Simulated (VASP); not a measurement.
Here is a VASP 6.6.1 calculation.

Contents of INCAR:

```
SYSTEM = BAs
PREC = Accurate
ENCUT = 500
EDIFF = 1E-6
ISMEAR = 0
SIGMA = 0.01
LREAL = .FALSE.
LASPH = .TRUE.
NELM = 120
ALGO = Normal
ISIF = 2
LWAVE = .FALSE.
LCHARG = .TRUE.
GGA = CA
LELF = .TRUE.
LVHAR = .TRUE.
NBANDS = 11
GGA_COMPAT = .FALSE.
```

The input KPOINTS:

```
regular mesh
0
G
  8 8 8
  0 0 0
```

Contents of POSCAR:

```
BAs
1.0
    0.0000000000      2.3896479835      2.3533833873
    2.3896479835      0.0000000000      2.3533833873
    2.3896479835      2.3896479835      0.0000000000
B As
1 1
Direct
    0.0000000000      0.0000000000      0.0000000000
    0.2500000000      0.2500000000      0.2500000000
```

Potentials or basis: VASP PAW LDA potentials, release 64 (B, As).

Command:

```sh
$ cat potpaw_LDA.64/B/POTCAR potpaw_LDA.64/As/POTCAR > POTCAR
$ mpirun -np 1 vasp_std > vasp.out
```

Problem. Estimate the pressure.

Solution. -1.2 GPa.

Problem. Estimate the band gap on the k mesh.

Solution. 0.89 eV (least direct gap 3.11 eV).

Stress tensor (GPa, compression positive):
```
-2.21  0.00  0.00
 0.00 -2.21  0.00
 0.00  0.00  0.92
```

A k mesh can miss the band edges.

Timing: the LDA single point behind this (2 atoms in its input) took 21 s (wall time) on one MPI rank of Intel Xeon 8259CL. The host was shared with other jobs.
